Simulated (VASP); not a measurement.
# ZnSiP2 (I-42d) in VASP: notebook

ZnSiP2 is run at these levels: PBE; tasks: single point, relaxation of the atoms.

All numbers are computed with VASP 6.6.1; they aren't measurements. Logs are shortened: lines on timing, memory, paths and dates and some standing lists are left out, and cuts for length are marked.

## 1. The cell of the first run

Symmetry: I-42d, No. 122, tetragonal system. The conventional cell has a = 5.373 Å, b = 5.373 Å, c = 10.460 Å, α = 90.00°, β = 90.00°, γ = 90.00°. Within 3.1 Å of Zn (site symmetry -4) lie 4 P at 2.36 Å. Within 3.0 Å of P (site symmetry 2) lie 2 Si at 2.26 Å and 2 Zn at 2.36 Å. Within 3.0 Å of Si (site symmetry -4) lie 4 P at 2.26 Å.

## 2. Single point, PBE

Contents of INCAR:

```
PREC = Accurate
ENCUT = 500
EDIFF = 1E-6
ISMEAR = -1
SIGMA = 0.05
LREAL = F
LASPH = T
NELM = 120
ALGO = Normal
ISIF = 2
LWAVE = F
LCHARG = T
GGA = PE
LELF = T
LVHAR = T
NBANDS = 36
GGA_COMPAT = F
```

Contents of KPOINTS:

```
Automatic mesh
0
Gamma
  5 5 5
```

Contents of POSCAR:

```
ZnSiP2
1.0
   -2.6867032364      2.6867032364      5.2300306318
    2.6867032364     -2.6867032364      5.2300306318
    2.6867032364      2.6867032364     -5.2300306318
Zn P Si
2 4 2
Direct
    0.7500000000      0.2500000000      0.5000000000
    0.0000000000      0.0000000000      0.0000000000
    0.1415127508      0.6250000000      0.0165127508
    0.6084872492      0.1250000000      0.9834872492
    0.8750000000      0.8584872492      0.4834872492
    0.3750000000      0.3915127508      0.5165127508
    0.2500000000      0.7500000000      0.5000000000
    0.5000000000      0.5000000000      0.0000000000
```

Potentials or basis: VASP PAW PBE potentials, release 64 (Zn, P, Si).

Launch:

```bash
cat potpaw_PBE.64/Zn/POTCAR potpaw_PBE.64/P/POTCAR potpaw_PBE.64/Si/POTCAR > POTCAR
mpirun -np 1 vasp_std > vasp.out
```

OUTCAR:

```text
PREC = Accurate
   ENCUT = 500
   EDIFF = 1E-6
   ISMEAR = -1
   LREAL = F
   LASPH = T
   NELM = 120
   ISIF = 2
   GGA = PE

 ion  position               nearest neighbor table
   1  0.750  0.250  0.500-   3 2.36   5 2.36   6 2.36   4 2.36
   2  0.000  0.000  0.000-   6 2.36   3 2.36   4 2.36   5 2.36
   3  0.142  0.625  0.017-   7 2.26   8 2.26   2 2.36   1 2.36
   4  0.608  0.125  0.983-   7 2.26   8 2.26   1 2.36   2 2.36
   5  0.875  0.858  0.483-   7 2.26   8 2.26   2 2.36   1 2.36
   6  0.375  0.392  0.517-   7 2.26   8 2.26   1 2.36   2 2.36
   7  0.250  0.750  0.500-   3 2.26   4 2.26   5 2.26   6 2.26
   8  0.500  0.500  0.000-   3 2.26   4 2.26   5 2.26   6 2.26

  LATTYP: Found a body centered tetragonal cell.
 ALAT       =     5.3734064728
 C/A-ratio  =     1.9466350287

  Lattice vectors:

 A1 = (  -2.6867032364,   2.6867032364,   5.2300306318)
 A2 = (   2.6867032364,  -2.6867032364,   5.2300306318)
 A3 = (   2.6867032364,   2.6867032364,  -5.2300306318)

Analysis of symmetry for initial positions (statically):
=====================================================================
 Subroutine PRICEL returns:
 Original cell was already a primitive cell.

 Routine SETGRP: Setting up the symmetry group for a
 body centered tetragonal supercell.

 Subroutine GETGRP returns: Found  8 space group operations
 (whereof  4 operations were pure point group operations)
 out of a pool of 16 trial point group operations.

The static configuration has the point symmetry S_4 .
 The point group associated with its full space group is D_2d.

Analysis of symmetry for dynamics (positions and initial velocities):
=====================================================================
 Subroutine PRICEL returns:
 Original cell was already a primitive cell.

 Routine SETGRP: Setting up the symmetry group for a
 body centered tetragonal supercell.

 Subroutine GETGRP returns: Found  8 space group operations
 (whereof  4 operations were pure point group operations)
 out of a pool of 16 trial point group operations.

The dynamic configuration has the point symmetry S_4 .
 The point group associated with its full space group is D_2d.

 Subroutine INISYM returns: Found  8 space group operations
 (whereof  4 operations are pure point group operations),
 and found     1 'primitive' translations

[... 102 lines left out ...]
   NSW    =      0    number of steps for IOM
   IBRION =     -1    ionic relax: 0-MD 1-quasi-New 2-CG
   NFREE  =      0    steps in history (QN), initial steepest desc. (CG)
   ISIF   =      2    stress and relaxation
   ISYM   =      2    0-nonsym 1-usesym 2-fastsym
   POTIM  = 0.5000    time-step for ionic-motion
   TEBEG  =    0.0;   TEEND  =   0.0 temperature during run
   PSTRESS=    0.0 pullay stress
   NELECT =      52.0000    total number of electrons
   NUPDOWN=      -1.0000    fix difference up-down
   EMIN   =  10.00;   EMAX   =-10.00  energy-range for DOS
   EFERMI =   0.00;   METHOD = LEGACY
   ISMEAR =    -1;   SIGMA  =   0.05  broadening in eV -4-tet -1-fermi 0-gaus
   EFERMI_NEDOS =   21; number of points for ismear=-14 and -15
   IALGO  =     38    algorithm
   IMIX   =      4    mixing-type and parameters
     AMIX     =   0.40;   BMIX     =  1.00
     AMIX_MAG =   1.60;   BMIX_MAG =  1.00
  volume/ion in A,a.u.               =      18.88       127.38
  Fermi-wavevector in a.u.,A,eV,Ry     =   1.147470  2.168404 17.914625  1.316688
  Thomas-Fermi vector in A             =   2.284150
   LORBIT       =      0    0 simple, 1 ext, 2 COOP (PROOUT), +10 PAW based schemes
   GGA     = PE    functional components
   LHFCALC =     F    Hartree Fock is set to
   AEXX    =    0.0000 exact exchange contribution
   IVDW    =     0    specifies the selected vdW correction
   LEPSILON=     F    determine dielectric tensor
   LRPA    =     F    only Hartree local field effects (RPA)
 non-spin polarized calculation
  energy-cutoff  :      500.00
  volume of cell :      151.01
 maximum number of plane-waves:      3850
   NGX = 23   NGY = 23   NGZ = 23

 number of electron      52.0000018 magnetization

 Free energy of the ion-electron system (eV)
  ---------------------------------------------------
  ext. energy  EPLUGINS =         0.00000000
  ---------------------------------------------------
  free energy    TOTEN  =       -37.17876057 eV

  energy without entropy =      -37.17876049  energy(sigma->0) =      -37.17876053

 E-fermi :   5.2984     XC(G=0):  -9.8103

 val. band max:        4.6556491190   @ k =   0.0000   0.0000   0.0000
 cond. band min:       5.9626035122   @ k =   0.0000   0.0000   0.0000
 fundamental gap:      1.3069543932
 Fermi energy:         5.2984437112

 k-point     1 :       0.0000    0.0000    0.0000
  band No.  band energies     occupation
      1      -8.4033      2.00000
      2      -5.4649      2.00000
      3      -5.4599      2.00000
      4      -5.4599      2.00000
      5      -3.9371      2.00000
      6      -2.1611      2.00000
[... 691 lines left out ...]
     35      10.4376      0.00000
     36      10.4376      0.00000

------------------------ aborting loop because EDIFF is reached ----------------------------------------

  FORCE on cell =-STRESS in cart. coord.  units (eV):
  Direction    XX          YY          ZZ          XY          YZ          ZX
  --------------------------------------------------------------------------------------
  -------------------------------------------------------------------------------------
  Total        2.0551225      2.0551225      2.0123205      0.0000000     -0.0000000      0.0000000
  in kB       21.8044274     21.8044274     21.3503066      0.0000000     -0.0000000      0.0000000
  external PRESSURE =      21.6530538 kB  Pullay stress =       0.0000000 kB

 VOLUME and BASIS-vectors are now :
 -----------------------------------------------------------------------------
  energy-cutoff  :      500.00
  volume of cell :      151.01
      direct lattice vectors                 reciprocal lattice vectors
    -2.686703236  2.686703236  5.230030632     0.000000000  0.186101685  0.095601735
     2.686703236 -2.686703236  5.230030632     0.186101685  0.000000000  0.095601735
     2.686703236  2.686703236 -5.230030632     0.186101685  0.186101685  0.000000000

 POSITION                                       TOTAL-FORCE (eV/Angst)
 -----------------------------------------------------------------------------------
     -0.00000      2.68670      2.61502        -0.000000      0.000000     -0.000000
      0.00000      0.00000      0.00000         0.000000      0.000000     -0.000000
      1.34335     -1.25462      3.92252         0.000000      0.031587     -0.000000
      1.34335      3.94133     -1.30751         0.000000     -0.031587      0.000000
      1.25462      1.34335      6.53754        -0.031587      0.000000      0.000000
      1.43208      1.34335      1.30751         0.031587      0.000000     -0.000000
      2.68670     -0.00000      2.61502        -0.000000      0.000000      0.000000
      0.00000      0.00000      5.23003         0.000000     -0.000000      0.000000
 -----------------------------------------------------------------------------------
    total drift:                               -0.000001     -0.000001     -0.000003

  FREE ENERGIE OF THE ION-ELECTRON SYSTEM (eV)
  ---------------------------------------------------
  free  energy   TOTEN  =       -37.1787605721 eV

  energy  without entropy=      -37.1787604942  energy(sigma->0) =      -37.17876053
```

Run time: 3.1 min. Hardware: 1 thread of Oxide Virtual Turin-like, shared host; peak memory 0.32 GiB.

What came out:

- Free energy: -37.1788 eV
- Pressure: 2.2 GPa
- Largest force: 0.032 eV/Å
- Band gap on the k mesh: 1.31 eV

Forces on the atoms (eV/Å):
```
Zn   0.000  0.000  0.000
Zn   0.000  0.000  0.000
P    0.000  0.032  0.000
P    0.000 -0.032  0.000
P   -0.032  0.000  0.000
P    0.032  0.000  0.000
Si   0.000  0.000  0.000
Si   0.000  0.000  0.000
```

Levels at points of the mesh, in eV from the valence-band top:
```
           k point  band 23  band 24  band 25  band 26  band 27  band 28  band 29  band 30
(0.00, 0.00, 0.00)    -2.36    -0.13    -0.13     0.00     1.31     1.89     2.64     3.31
```

A k mesh can miss the band edges.

## 3. Relaxation of the atoms, PBE

Contents of INCAR:

```
SYSTEM = ZnSiP2
ALGO = Normal
EDIFF = 1E-7
EDIFFG = -0.01
ENCUT = 450
GGA = PE
GGA_COMPAT = .FALSE.
IBRION = 2
ISIF = 2
ISMEAR = -1
LASPH = .TRUE.
LCHARG = .FALSE.
LREAL = .FALSE.
LWAVE = .FALSE.
NELM = 120
NELMIN = 4
NSW = 60
PREC = Accurate
SIGMA = 0.05
```

Contents of KPOINTS:

```
k-points
0
G
  5 5 5
  0 0 0
```

Contents of POSCAR:

```
ZnSiP2
1.0
   -2.6867032364      2.6867032364      5.2300306318
    2.6867032364     -2.6867032364      5.2300306318
    2.6867032364      2.6867032364     -5.2300306318
Zn P Si
2 4 2
Direct
    0.7500000000      0.2500000000      0.5000000000
    0.0000000000      0.0000000000      0.0000000000
    0.1423012000      0.6250000000      0.0173012000
    0.6076988000      0.1250000000      0.9826988000
    0.8750000000      0.8576988000      0.4826988000
    0.3750000000      0.3923012000      0.5173012000
    0.2500000000      0.7500000000      0.5000000000
    0.5000000000      0.5000000000      0.0000000000
```

Potentials or basis: VASP PAW PBE potentials, release 64 (Zn, P, Si).

Launch:

```bash
cat potpaw_PBE.64/Zn/POTCAR potpaw_PBE.64/P/POTCAR potpaw_PBE.64/Si/POTCAR > POTCAR
mpirun -np 1 vasp_std > vasp.out
```

OUTCAR:

```text
SYSTEM = ZnSiP2
   EDIFF = 1E-7
   EDIFFG = -0.01
   ENCUT = 450
   GGA = PE
   IBRION = 2
   ISIF = 2
   ISMEAR = -1
   LASPH = .TRUE.
   LREAL = .FALSE.
   NELM = 120
   NELMIN = 4
   NSW = 60
   PREC = Accurate

 ion  position               nearest neighbor table
   1  0.750  0.250  0.500-   3 2.36   5 2.36   4 2.36   6 2.36
   2  0.000  0.000  0.000-   6 2.36   4 2.36   5 2.36   3 2.36
   3  0.142  0.625  0.017-   7 2.25   8 2.25   1 2.36   2 2.36
[... 875 lines left out ...]
  Total        2.0480923      2.0480923      1.9763162      0.0000000      0.0000000      0.0000000
  in kB       21.7298379     21.7298379     20.9683085      0.0000000      0.0000000      0.0000000
  external PRESSURE =      21.4759948 kB  Pullay stress =       0.0000000 kB

 VOLUME and BASIS-vectors are now :
 -----------------------------------------------------------------------------
  energy-cutoff  :      450.00
  volume of cell :      151.01
      direct lattice vectors                 reciprocal lattice vectors
    -2.686703236  2.686703236  5.230030632     0.000000000  0.186101685  0.095601735
     2.686703236 -2.686703236  5.230030632     0.186101685  0.000000000  0.095601735
     2.686703236  2.686703236 -5.230030632     0.186101685  0.186101685  0.000000000

 POSITION                                       TOTAL-FORCE (eV/Angst)
 -----------------------------------------------------------------------------------
     -0.00000      2.68670      2.61502         0.000000      0.000000      0.000000
     -2.68670      2.68670      5.23003         0.000000      0.000000     -0.000000
      1.34335     -1.25146      3.92252         0.000000     -0.008729      0.000000
      1.34335      3.93816     -1.30751         0.000000      0.008729     -0.000000
      1.25146      1.34335      6.53754         0.008729      0.000000     -0.000000
      1.43524      1.34335      1.30751        -0.008729     -0.000000      0.000000
      2.68670     -0.00000      2.61502         0.000000      0.000000      0.000000
      0.00000      0.00000      5.23003         0.000000     -0.000000      0.000000
 -----------------------------------------------------------------------------------
    total drift:                               -0.000001     -0.000001     -0.000003

  FREE ENERGIE OF THE ION-ELECTRON SYSTEM (eV)
  ---------------------------------------------------
  free  energy   TOTEN  =       -37.1780670034 eV

  energy  without entropy=      -37.1780669299  energy(sigma->0) =      -37.17806697

 reached required accuracy - stopping structural energy minimisation
```

CONTCAR:

```text
ZnSiP2
   1.00000000000000
    -2.6867032364000001    2.6867032364000001    5.2300306318000001
     2.6867032364000001   -2.6867032364000001    5.2300306318000001
     2.6867032364000001    2.6867032364000001   -5.2300306318000001
  Zn              P               Si
     2     4     2
Direct
     0.7500000000000000    0.2500000000000000    0.5000000000000000
     1.0000000000000000    0.0000000000000000    0.0000000000000000
     0.1421013465991784    0.6250000000000000    0.0171013465991784
     0.6078986534008216    0.1250000000000000    0.9828986534008216
     0.8750000000000000    0.8578986534008216    0.4828986534008217
     0.3750000000000000    0.3921013465991783    0.5171013465991784
     0.2500000000000000    0.7500000000000000    0.5000000000000000
     0.5000000000000000    0.5000000000000000    0.0000000000000000

  0.00000000E+00  0.00000000E+00  0.00000000E+00
  0.00000000E+00  0.00000000E+00  0.00000000E+00
  0.00000000E+00  0.00000000E+00  0.00000000E+00
  0.00000000E+00  0.00000000E+00  0.00000000E+00
  0.00000000E+00  0.00000000E+00  0.00000000E+00
  0.00000000E+00  0.00000000E+00  0.00000000E+00
  0.00000000E+00  0.00000000E+00  0.00000000E+00
  0.00000000E+00  0.00000000E+00  0.00000000E+00
```

Run time: 5.3 min. Hardware: 1 thread of Oxide Virtual Turin-like, shared host; peak memory 0.33 GiB.

What came out:

```
Free energy                  : -37.1781 eV
Energy gained by relaxing    : 0.0 meV/atom
Ionic steps                  : 2
Pressure after relaxing      : 2.1 GPa
Largest force after relaxing : 0.009 eV/Å
Band gap on the k mesh       : 1.31 eV
```

Forces on the atoms (eV/Å):
```
Zn   0.000  0.000  0.000
Zn   0.000  0.000  0.000
P    0.000 -0.009  0.000
P    0.000  0.009  0.000
P    0.009  0.000  0.000
P   -0.009  0.000  0.000
Si   0.000  0.000  0.000
Si   0.000  0.000  0.000
```

Final structure:
```cif
data_structure
_symmetry_space_group_name_H-M 'P 1'
_symmetry_Int_Tables_number 1
_cell_length_a 6.4645
_cell_length_b 6.4645
_cell_length_c 6.4645
_cell_angle_alpha 130.885
_cell_angle_beta 130.885
_cell_angle_gamma 71.996
_cell_volume 151.01
loop_
_atom_site_label
_atom_site_type_symbol
_atom_site_fract_x
_atom_site_fract_y
_atom_site_fract_z
_atom_site_occupancy
Zn1 Zn 0.75000 0.25000 0.50000 1
Zn2 Zn 0.00000 0.00000 0.00000 1
P1 P 0.14210 0.62500 0.01710 1
P2 P 0.60790 0.12500 0.98290 1
P3 P 0.87500 0.85790 0.48290 1
P4 P 0.37500 0.39210 0.51710 1
Si1 Si 0.25000 0.75000 0.50000 1
Si2 Si 0.50000 0.50000 0.00000 1
```

Levels at points of the mesh, in eV from the valence-band top:
| k point | band 23 | band 24 | band 25 | band 26 | band 27 | band 28 | band 29 | band 30 |
| --- | --- | --- | --- | --- | --- | --- | --- | --- |
| (0.00, 0.00, 0.00) | -2.35 | -0.13 | -0.13 | 0.00 | 1.31 | 1.90 | 2.65 | 3.31 |
